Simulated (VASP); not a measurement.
A run of VASP 6.6.1 is set up as follows.

File INCAR:

```
  PREC = Accurate
  ENCUT = 600
  EDIFF = 1E-6
  ISMEAR = 0
  SIGMA = 0.02
  LREAL = False
  LASPH = True
  NELM = 100
  ALGO = Normal
  ISIF = 3
  LWAVE = False
  LCHARG = False
  GGA = PS
  IBRION = 2
  NSW = 100
  EDIFFG = -0.005
```

File KPOINTS:

```
regular mesh
0
Gamma
  8 6 6
```

The input POSCAR:

```
Al3InN4
1.0
    1.5993338451      2.7701274779      0.0000000000
   -0.0115974233      0.0066957755      5.1899083001
    4.8372204269     -2.7927705156     -0.0144961971
In Al N
1 3 4
Direct
    0.5000000000      0.0024894761      0.8368406849
    0.0000000000     -0.0020971759      0.3334168741
    0.5000000000      0.5000789917      0.1732752739
    1.0000000000      0.5031854338      0.6591451211
    0.5000000000      0.4165443823      0.8350308419
    0.0000000000      0.3704965085      0.3314337965
    0.5000000000      0.8681567135      0.1940393010
    1.0000000000      0.8611456700      0.6368181066
```

Potentials or basis: VASP PAW PBE potentials, release 64 (In_d, Al, N).

Run with:

```console
$ cat potpaw_PBE.64/In_d/POTCAR potpaw_PBE.64/Al/POTCAR potpaw_PBE.64/N/POTCAR > POTCAR
$ mpirun -np 1 vasp_std > vasp.out
```

Task: What does it give for the relaxed volume?

Result: 11.61 Å³/atom.

Task: What does it give for the relaxed cell?

Result: a = 3.199 Å, b = 5.193 Å, c = 5.589 Å, α = 90.33°, β = 90.00°, γ = 90.00°.

Task: Estimate the space group after relaxing (to 0.1 Å).

Result: Pm (No. 6).

Task: Estimate the band gap on the k mesh.

Result: 2.07 eV.

Step by step:
```csv
step,energy change (eV),largest force (eV/Å),pressure (GPa),volume (Å³)
1,0.0000,0.0371,0.23,92.72
2,-0.0001,0.0280,-0.22,92.95
3,-0.0002,0.0204,-0.04,92.86
4,-0.0002,0.0207,-0.04,92.86
5,-0.0002,0.0083,0.00,92.84
6,-0.0002,0.0090,0.00,92.83
7,-0.0002,0.0080,0.01,92.83
8,-0.0002,0.0084,0.01,92.83
9,-0.0002,0.0051,-0.01,92.84
10,-0.0002,0.0068,-0.01,92.84
11,-0.0002,0.0029,-0.02,92.85
```

Caveat: the PAW data sets were made with another functional, which shifts forces and pressure a little; spin-orbit coupling is left out, which moves the levels of the heavy elements. A k mesh can miss the band edges.

Cost: the PBEsol cell relaxation behind this (8 atoms in its input) needed 9.2 min of wall time on one MPI rank of Intel Xeon 6975P-C (Granite Rapids). The host was shared with other jobs, which can slow a run.
